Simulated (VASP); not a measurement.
Here is a VASP 6.6.1 calculation.

Contents of INCAR:

```
SYSTEM = C
  PREC = Accurate
  ENCUT = 660
  EDIFF = 1E-8
  ISMEAR = 0
  SIGMA = 0.01
  LREAL = .False.
  LASPH = .True.
  NELM = 120
  ALGO = Normal
  ISIF = 2
  LWAVE = .False.
  LCHARG = .False.
  METAGGA = R2SCAN
  LMIXTAU = .True.
  NBANDS = 11
  IBRION = 6
  NFREE = 2
  POTIM = 0.015
  NSW = 1
  GGA_COMPAT = .False.
```

Contents of KPOINTS:

```
Automatic mesh
0
Gamma
  12 12 12
  0 0 0
```

POSCAR

```
C
1.0
    0.0000000000      1.7801417786      1.7801417786
    1.7801417786      0.0000000000      1.7801417786
    1.7801417786      1.7801417786      0.0000000000
C
2
Direct
    0.0000000000      0.0000000000      0.0000000000
    0.2500000000      0.2500000000      0.2500000000
```

Potentials or basis: VASP PAW PBE potentials, release 64 (C).

Run with:

```bash
$ cat potpaw_PBE.64/C/POTCAR > POTCAR
$ mpirun -np 1 vasp_std > vasp.out
```

(1) Predict the highest phonon frequency at Γ.

## Answers

(1) 1326 cm⁻¹.

The r2SCAN phonon run behind this took 4.8 min of wall time on one MPI rank of Intel Xeon 8481C. The host was shared with other jobs.
